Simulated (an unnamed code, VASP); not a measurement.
## One calculation of BaF2, two programs

```
CELL_PARAMETERS angstrom
0.00000 2.94505 3.02255
2.94505 0.00000 3.02255
2.94505 2.94505 0.00000
ATOMIC_POSITIONS crystal
Ba 0.00000 0.00000 0.00000
F 0.25000 0.25000 0.25000
F 0.75000 0.75000 0.75000
```

Change from the starting cell: strain -0.050 along x and y, -0.025 along z, atoms carried along.

Alike in both runs: task single point; functional PBE; k mesh 6 × 6 × 6; occupations gaussian, width 0.05 eV; no spin polarisation.

|  | VASP | unnamed code |
| --- | --- | --- |
| version | VASP 6.6.1 | unnamed code |
| potentials or method | VASP PAW PBE potentials, release 64 (Ba_sv, F_h) | scalar-relativistic, plane waves, PAW |
| plane-wave cutoff (eV) | 1350 | 420 |
| valence electrons in the cell | 24 | 24 |

|  | VASP | unnamed code | unnamed code less VASP |
| --- | --- | --- | --- |
| gap on the k mesh at the Fermi level (eV) | 7.32 | 7.39 | +0.078 |
| least direct gap on the mesh (eV) | 7.45 | 7.56 | +0.106 |
| pressure (GPa) | 13.4 | 11.6 | -1.80 |
| traceless stress, the component that is largest in VASP (GPa) | -0.72 | -0.77 | -0.051 |

Spin-orbit coupling is off throughout.

Run times:

- unnamed code: 1.9 s of wall time on 1 thread of an Intel Xeon Platinum 8259CL (Skylake/Cascade Lake), started by `dft run input.yaml --threads 1 --pin off --max-ram 2560MiB --backend cpu --events-out ev --progress --plain --runs-dir out`.

Each time is that of a single run on a shared host, so it is rough. A time includes anything else that the run computed. The unnamed code was a development build.
